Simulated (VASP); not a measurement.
Runs of VASP 6.6.1 on FeO (rock salt type). The structure is that of space group Fm-3m (No. 225), or close to it. The cells are those of the table. 

```tsv
level	cell	k mesh	smearing	gap on the mesh (eV)	pressure (GPa)
r2SCAN	a = 2.815 Å, angles 60.0°, 2 atoms	14 × 14 × 14	fermi-dirac 0.1 eV	none	(a)
r2SCAN	a = 2.845 Å, angles 60.0°, 2 atoms	14 × 14 × 14	fermi-dirac 0.1 eV	none	(b)
r2SCAN	a = 2.932 Å, angles 60.0°, 2 atoms	14 × 14 × 14	fermi-dirac 0.1 eV	0.12	-9.5
PBE	a = 2.913 Å, angles 60.0°, 2 atoms	46 × 46 × 46	fermi-dirac 0.0612256 eV	none	-3.4
r2SCAN	a = 2.874 Å, angles 60.0°, 2 atoms	14 × 14 × 14	fermi-dirac 0.1 eV	none	4.9
```

Alike in all rows: task single point; potentials or basis VASP PAW PBE potentials, release 64 (Fe, O); no spin polarisation; cutoff (eV) 520.

Task: Fill in the values left out.

Result: (a) 25.1; (b) 14.2.

Caveats: the run has no spin polarisation; the PAW data sets were made with another functional, which shifts forces and pressure a little (at least some runs); semilocal functionals often make such compounds metallic where correlation or magnetic order opens a gap, which also shifts bond lengths (at least some runs); the cell stands under pressure (at least some runs); the cell stands under tension (at least some runs); the smearing spreads over this small gap (at least some runs).

A k mesh can miss the band edges.

A gap of «none» marks levels without a gap at the run's occupations.

Wall-clock times with 2 atoms in the input: r2SCAN single point (4 runs), 33 to 42 s each on one MPI rank of Intel Xeon 6975P-C (Granite Rapids); PBE single point, 8.1 min on one MPI rank of AMD EPYC 9R14 (Zen 4). Launch command: `mpirun -np 1 vasp_std > vasp.out`. This isn't a like-for-like benchmark. The hosts were shared with other jobs, which can slow a run.
